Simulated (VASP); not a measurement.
Here is a VASP 6.6.1 calculation.

INCAR

```
SYSTEM = In4Sb3As
PREC     = Accurate       ! precision mode
ENCUT    = 520            ! plane-wave cutoff, eV
EDIFF    = 1E-6           ! SCF threshold, eV
ISMEAR   = 0              ! smearing method
SIGMA    = 0.1            ! smearing width, eV
LREAL    = .False.        ! projectors in reciprocal space
LASPH    = .True.         ! aspherical terms in the spheres
NELM     = 80             ! most SCF steps
ALGO     = Normal         ! electronic algorithm
ISIF     = 2              ! what is computed and relaxed
LWAVE    = .False.        ! write WAVECAR
LCHARG   = .True.         ! write CHGCAR
GGA      = PE             ! functional
LELF     = .True.         ! ELF
LVHAR    = .True.       
NBANDS   = 46             ! bands
```

Contents of KPOINTS:

```
regular mesh
0
Gamma
  6 6 6
  0 0 0
```

Contents of POSCAR:

```
In4Sb3As
1.0
    6.2539338802      0.0000000000      0.0000000000
    0.0000000000      6.2539338802      0.0000000000
    0.0000000000      0.0000000000      6.2539338802
In Sb As
4 3 1
Direct
    0.2409881804      0.7590118196      0.2409881804
    0.2409881804      0.2409881804      0.7590118196
    0.7590118196      0.7590118196      0.7590118196
    0.7590118196      0.2409881804      0.2409881804
    0.0000000000      0.5000000000      0.5000000000
    0.5000000000      0.5000000000      0.0000000000
    0.5000000000      0.0000000000      0.5000000000
    0.0000000000      0.0000000000      0.0000000000
```

Potentials or basis: VASP PAW PBE potentials, release 64 (In_d, Sb, As).

Command:

```sh
$ cat potpaw_PBE.64/In_d/POTCAR potpaw_PBE.64/Sb/POTCAR potpaw_PBE.64/As/POTCAR > POTCAR
$ mpirun -np 1 vasp_std > vasp.out
```

Estimate the largest force.

0.010 eV/Å.

Estimate the band gap on the k mesh.

zero (filled and empty bands touch).

Predict the pressure.

6.8 GPa.

Forces in eV/Å, atoms in the order of the input:
```
In   0.006 -0.006  0.006
In   0.006  0.006 -0.006
In  -0.006 -0.006 -0.006
In  -0.006  0.006  0.006
Sb   0.000  0.000  0.000
Sb   0.000  0.000  0.000
Sb   0.000  0.000  0.000
As   0.000  0.000  0.000
```

Caveat: the cell stands under pressure; semilocal functionals underestimate gaps, and a narrow one can read as zero; spin-orbit coupling is left out, which moves the levels of the heavy elements.

Timing: the PBE single point behind this (8 atoms in its input) needed 2.1 min of wall time on one MPI rank of Intel Xeon 6975P-C (Granite Rapids). The host was shared with other jobs, which can slow a run.
